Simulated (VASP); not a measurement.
BaTlN, 6 atoms in the cell. The structure is hexagonal, space group P6_3mc (No. 186). The conventional cell has a = 3.908 Å, b = 3.908 Å, c = 11.642 Å, α = 90.00°, β = 90.00°, γ = 120.00°. Within 3.6 Å of Ba (site symmetry 3m) lie 3 N at 2.62 Å and 3 Tl at 3.56 Å. Within 3.6 Å of Tl (site symmetry 3m) lie 3 N at 2.67 Å and 3 Ba at 3.56 Å. Within 3.5 Å of N (site symmetry 3m) lie 3 Ba at 2.62 Å and 3 Tl at 2.67 Å. The cell was generated, and may not be a known phase.

```yaml
Program: VASP 6.6.1
Task: single point
Functional: PBE
Potentials_or_basis: VASP PAW PBE potentials, release 64 (Ba_sv, Tl_d, N)
Cutoff: 600 eV
k_mesh: 4 × 4 × 1
Occupations: gaussian, width 0.15 eV
Spin: no spin polarisation
Dipole_correction: no
Further_INCAR_settings: ALGO = Normal; EDIFF = 1e-06; NBANDS = 37
```

Potentials or basis: VASP PAW PBE potentials, release 64 (Ba_sv, Tl_d, N).

Launch:

```sh
$ cat potpaw_PBE.64/Ba_sv/POTCAR potpaw_PBE.64/Tl_d/POTCAR potpaw_PBE.64/N/POTCAR > POTCAR
$ mpirun -np 1 vasp_std > vasp.out
```

Hardware: 1 thread of Intel(R) Xeon(R) Platinum 8375C CPU @ 2.90GHz (Ice Lake) (shared host).

**Question.** How long does it take, and how much memory?

**Answer.** Run time: 27 s on 1 thread of Intel(R) Xeon(R) Platinum 8375C CPU @ 2.90GHz (Ice Lake), with other jobs on the host, peak memory 0.3 GiB. Counts: scf iterations 16, k points 4.
